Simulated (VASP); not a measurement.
# MgSe (sol2) (I-4m2) in VASP: notebook, part 2 of 2

VASP 6.6.1. Earlier steps stand in the parts before.

### 4 Single point, PBEsol (strained cell)

The input, INCAR:

```
SYSTEM = MgSe
  PREC = Accurate
  ENCUT = 600
  EDIFF = 1E-6
  ISMEAR = 0
  SIGMA = 0.02
  LREAL = .False.
  LASPH = .True.
  NELM = 120
  ALGO = Normal
  ISIF = 2
  LWAVE = .False.
  LCHARG = .False.
  GGA = PS
  NBANDS = 11
  GGA_COMPAT = .False.
```

The input, KPOINTS:

```
Automatic mesh
0
Gamma
  6 6 6
  0 0 0
```

The input, POSCAR:

```
MgSe
1.0
    0.0000000000      2.9388459875      3.0100675732
    2.9388459875      0.0000000000      3.0100675732
    2.9388459875      2.9388459875      0.0000000000
Mg Se
1 1
Direct
    0.0000000000      0.0000000000      0.0000000000
    0.2500000000      0.2500000000      0.2500000000
```

Potentials or basis: VASP PAW PBE potentials, release 64 (Mg, Se).

Launch:

```console
> cat potpaw_PBE.64/Mg/POTCAR potpaw_PBE.64/Se/POTCAR > POTCAR
> mpirun -np 1 vasp_std > vasp.out
```

OUTCAR:

```text
SYSTEM = MgSe
   PREC = Accurate
   ENCUT = 600
   EDIFF = 1E-6
   ISMEAR = 0
   LREAL = .False.
   LASPH = .True.
   NELM = 120
   ISIF = 2
   GGA = PS

 ion  position               nearest neighbor table
   1  0.000  0.000  0.000-   2 2.57   2 2.57   2 2.57   2 2.57
   2  0.250  0.250  0.250-   1 2.57   1 2.57   1 2.57   1 2.57

  LATTYP: Found a body centered tetragonal cell.
 ALAT       =     4.1561558532
 C/A-ratio  =     1.4484863800

  Lattice vectors:

 A1 = (  -2.9388459875,   0.0000000000,   3.0100675732)
 A2 = (   2.9388459875,   0.0000000000,   3.0100675732)
 A3 = (   0.0000000000,   2.9388459875,  -3.0100675732)

Analysis of symmetry for initial positions (statically):
=====================================================================
 Subroutine PRICEL returns:
 Original cell was already a primitive cell.

 Routine SETGRP: Setting up the symmetry group for a
 body centered tetragonal supercell.

 Subroutine GETGRP returns: Found  8 space group operations
 (whereof  8 operations were pure point group operations)
 out of a pool of 16 trial point group operations.

The static configuration has the point symmetry D_2d.

Analysis of symmetry for dynamics (positions and initial velocities):
[... 174 lines left out ...]
      6       7.7244      0.00000
      7       7.7384      0.00000
      8       7.7384      0.00000
      9      10.7066      0.00000
     10      11.1266      0.00000
     11      12.2592      0.00000
[... 309 lines left out ...]
 k-point    24 :       0.5000    0.0000    0.3333
  band No.  band energies     occupation
      1     -10.2894      2.00000
      2      -2.1247      2.00000
      3      -0.8614      2.00000
      4      -0.3599      2.00000
      5       4.5891      0.00000
      6       6.2319      0.00000
      7       9.3961      0.00000
      8      10.2605      0.00000
      9      11.5288      0.00000
     10      13.5514      0.00000
     11      14.4237      0.00000

 [... further k-points ...]

------------------------ aborting loop because EDIFF is reached ----------------------------------------

  FORCE on cell =-STRESS in cart. coord.  units (eV):
  Direction    XX          YY          ZZ          XY          YZ          ZX
  --------------------------------------------------------------------------------------
  -------------------------------------------------------------------------------------
  Total        0.1410562      0.1410562      0.0018585      0.0000000      0.0000000      0.0000000
  in kB        4.3465328      4.3465328      0.0572670      0.0000000      0.0000000      0.0000000
  external PRESSURE =       2.9167775 kB  Pullay stress =       0.0000000 kB

 VOLUME and BASIS-vectors are now :
 -----------------------------------------------------------------------------
  energy-cutoff  :      600.00
  volume of cell :       51.99
      direct lattice vectors                 reciprocal lattice vectors
     0.000000000  2.938845988  3.010067573    -0.170134809  0.170134809  0.166109228
     2.938845988  0.000000000  3.010067573     0.170134809 -0.170134809  0.166109228
     2.938845988  2.938845988  0.000000000     0.170134809  0.170134809 -0.166109228

 POSITION                                       TOTAL-FORCE (eV/Angst)
 -----------------------------------------------------------------------------------
      0.00000      0.00000      0.00000         0.000000      0.000000      0.000000
      1.46942      1.46942      1.50503        -0.000000     -0.000000     -0.000000
 -----------------------------------------------------------------------------------
    total drift:                                0.000000      0.000000      0.000000

  FREE ENERGIE OF THE ION-ELECTRON SYSTEM (eV)
  ---------------------------------------------------
  free  energy   TOTEN  =        -8.0035460999 eV

  energy  without entropy=       -8.0035460999  energy(sigma->0) =       -8.00354610
```

OSZICAR:

```text
N       E                     dE             d eps       ncg     rms          rms(c)
DAV:   1     0.278783967431E+02    0.27878E+02   -0.34832E+03   660   0.635E+02
DAV:   2    -0.604352002149E+01   -0.33922E+02   -0.32370E+02   787   0.976E+01
DAV:   3    -0.834856310335E+01   -0.23050E+01   -0.22989E+01   825   0.278E+01
DAV:   4    -0.836547616026E+01   -0.16913E-01   -0.16912E-01   781   0.282E+00
DAV:   5    -0.836560947945E+01   -0.13332E-03   -0.13332E-03   799   0.250E-01    0.293E+00
DAV:   6    -0.804475298793E+01    0.32086E+00   -0.64684E-01   738   0.281E+00    0.175E+00
DAV:   7    -0.800244892467E+01    0.42304E-01   -0.23870E-01   774   0.182E+00    0.954E-01
DAV:   8    -0.800376881420E+01   -0.13199E-02   -0.10245E-02   753   0.515E-01    0.339E-01
DAV:   9    -0.800350824131E+01    0.26057E-03   -0.56372E-04   798   0.111E-01    0.170E-01
DAV:  10    -0.800354448166E+01   -0.36240E-04   -0.33021E-04   729   0.745E-02    0.192E-02
DAV:  11    -0.800354555076E+01   -0.10691E-05   -0.22699E-05   798   0.192E-02    0.179E-02
DAV:  12    -0.800354609988E+01   -0.54912E-06   -0.12710E-06   783   0.559E-03
   1 F= -.80035461E+01 E0= -.80035461E+01  d E =-.316283E-17
```

stdout:

```text
POSCAR found type information on POSCAR MgSe
 POSCAR found :  2 types and       2 ions
 scaLAPACK will be used
 -----------------------------------------------------------------------------
|                                                                             |
|                                                                             |
|     You enforced a specific xc type in the INCAR file but a different       |
|     I HOPE YOU KNOW WHAT YOU ARE DOING!                                     |
|                                                                             |
 -----------------------------------------------------------------------------

 LDA part: xc-table for (Slater+PW92), standard interpolation
 POSCAR, INCAR and KPOINTS ok, starting setup
 FFT: planning ... GRIDC
 FFT: planning ... GRID_SOFT
 FFT: planning ... GRID
 WAVECAR not read
 entering main loop
```

Run time: 33 s. Hardware: 1 thread of Intel Xeon 8259CL, shared host; peak memory 0.22 GiB.

What came out:

| Property | Result |
| --- | --- |
| Free energy | -8.0035 eV |
| Pressure | 0.3 GPa |
| Band gap on the k mesh | 2.52 eV, direct |

Caveat: the cell differs from its parent crystal (strained cell); the PAW data sets were made with another functional, which shifts forces and pressure a little.

### 5 The runs side by side

```csv
cell,gap on the mesh (eV),pressure (GPa)
"a = 4.190, b = 4.190, c = 4.156 Å, angles 60.3, 60.3, 59.5°, 2 atoms",2.57,0.7
"a = 4.197, b = 4.197, c = 4.156 Å, angles 60.3, 60.3, 59.4°, 2 atoms",2.55,0.5
"a = 4.207, b = 4.207, c = 4.156 Å, angles 60.4, 60.4, 59.2°, 2 atoms",2.52,0.3
```

Alike in all rows: task single point; level PBEsol; potentials or basis VASP PAW PBE potentials, release 64 (Mg, Se); no spin polarisation; k mesh 6 × 6 × 6; cutoff (eV) 600; smearing gaussian 0.02 eV.

Caveats: the PAW data sets were made with another functional, which shifts forces and pressure a little.

Absolute energies hang on the potentials; compare differences alone.
